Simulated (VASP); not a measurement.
Here is a VASP 6.6.1 calculation.

The input INCAR:

```
SYSTEM = RbZnCl3
ALGO = Normal ; EDIFF = 1E-6
ENCUT = 520 ; GGA = PS
ISIF = 2 ; ISMEAR = -1
LASPH = .TRUE. ; LCHARG = .FALSE.
LREAL = .FALSE. ; LWAVE = .FALSE.
NBANDS = 53 ; NELM = 80
PREC = Accurate ; SIGMA = 0.05
```

Contents of KPOINTS:

```
k-points
0
G
  4 4 2
  0 0 0
```

Contents of POSCAR:

```
RbZnCl3
1.0
    4.8980034156      0.0000056212     -0.0000193922
    0.0000057624      4.8977530588     -0.0000106438
   -0.0000387009     -0.0000207281      9.7960435769
Rb Zn Cl
2 2 6
Direct
   -0.0009704561     -0.0037074147      0.0013524996
   -0.0009846107     -0.0037302488      0.5013691093
    0.4990886277      0.4964311023      0.2512780529
    0.4988899983      0.4963178401      0.7512798130
    0.4990284723      0.4962683090      0.0013352830
    0.4990358191     -0.0036960685      0.2513686848
   -0.0009619215      0.4962319489      0.2513678143
    0.4990164955      0.4962551585      0.5013340963
    0.4990283979     -0.0037093548      0.7513740129
   -0.0010051951      0.4962750283      0.7513725149
```

Potentials or basis: VASP PAW PBE potentials, release 64 (Rb_sv, Zn, Cl).

The run is started by

```bash
$ cat potpaw_PBE.64/Rb_sv/POTCAR potpaw_PBE.64/Zn/POTCAR potpaw_PBE.64/Cl/POTCAR > POTCAR
$ mpirun -np 1 vasp_std > vasp.out
```

(1) What does it give for the band gap on the k mesh?

(2) What does it give for the pressure?

## Answers

(1) 1.49 eV.

(2) 0.1 GPa.

Caveat: the PAW data sets were made with another functional, which shifts forces and pressure a little.

The PBEsol single point behind this (10 atoms in its input) took 6.2 min of wall time on one MPI rank of Intel Xeon 8259CL. The host was shared with other jobs.
